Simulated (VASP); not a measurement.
Be4Sb3: single point with PBE

Crystal: Be4Sb3.

```
Be Sb
1.0
    -3.20220    3.20220    3.20220
     3.20220   -3.20220    3.20220
     3.20220    3.20220   -3.20220
Be Sb
4 3
Direct
  0.50000 0.50000 0.50000
  0.00000 0.00000 0.50000
  0.00000 0.50000 0.00000
  0.50000 0.00000 0.00000
  0.00000 0.50000 0.50000
  0.50000 0.00000 0.50000
  0.50000 0.50000 0.00000
```

The cell was generated, and may not be a known phase.

```
Program             : VASP 6.6.1
Task                : single point
Functional          : PBE
Potentials or basis : VASP PAW PBE potentials, release 64 (Be, Sb)
Cutoff              : 600 eV
k mesh              : 4 × 4 × 4
Occupations         : gaussian, width 0.1 eV
Spin                : no spin polarisation
```

```
Pressure               : 0.8 GPa
Band gap on the k mesh : zero (an odd number of electrons rules out a gap without spin polarisation)
```

Levels at points of the mesh, in eV from the Fermi level:
| k point | band 9 | band 10 | band 11 | band 12 | band 13 | band 14 | band 15 | band 16 |
| --- | --- | --- | --- | --- | --- | --- | --- | --- |
| (0.00, 0.00, 0.00) | -3.83 | -1.99 | -1.99 | -1.99 | -0.02 | 1.16 | 1.16 | 1.16 |
| (0.50, 0.00, 0.00) | -2.76 | -2.24 | -0.47 | 0.86 | 1.05 | 1.34 | 1.65 | 1.70 |
| (0.50, 0.50, 0.50) | -1.46 | -0.37 | -0.37 | -0.37 | -0.05 | 1.40 | 3.27 | 3.27 |

It took 22 s on 1 thread of Intel Xeon 8481C (shared host), peak memory 0.31 GiB.

Caveat: spin-orbit coupling is left out, which moves the levels of the heavy elements; an odd number of electrons without spin polarisation forces a metal; a magnetic or distorted state may lie lower.
